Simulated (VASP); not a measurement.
Crystal: CaBr.

```
Ca Br
1.0
     3.91702    0.00000    0.00000
    -1.95851    3.39224    0.00000
     0.00000    0.00000    4.34103
Ca Br
1 1
Direct
  0.00000 0.00000 0.00000
  0.33333 0.66667 0.50000
```

Program: VASP 6.6.1. Alike in all runs: task single point; no spin polarisation; cell as given; k mesh 6 × 6 × 4; cutoff (eV) 500.

**Question.** Order these runs on this cell by their pressure, lowest first.
A. level LDA; potentials or basis VASP PAW LDA potentials, release 64 (Ca_sv, Br); smearing gaussian 0.1 eV
B. level PBE; potentials or basis VASP PAW PBE potentials, release 64 (Ca_sv, Br); smearing fermi-dirac 0.013 eV
C. level PBEsol; potentials or basis VASP PAW PBE potentials, release 64 (Ca_sv, Br); smearing gaussian 0.1 eV

**Answer.** A (-3.0 GPa), C (-1.4 GPa), B (0.4 GPa).

Caveats: all runs use coarse meshes; an odd number of electrons without spin polarisation forces a metal; a magnetic or distorted state may lie lower; the PAW data sets were made with another functional, which shifts forces and pressure a little (at least some runs).

Wall-clock times with 2 atoms in the input: PBE single point, 16 s on one MPI rank of AMD EPYC (Zen 3); LDA single point, 26 s on one MPI rank of Intel Xeon 8481C; PBEsol single point, 34 s on one MPI rank of Intel Xeon 8481C. The times give a sense of scale, and aren't a controlled comparison. The hosts were shared, so the times are rough.
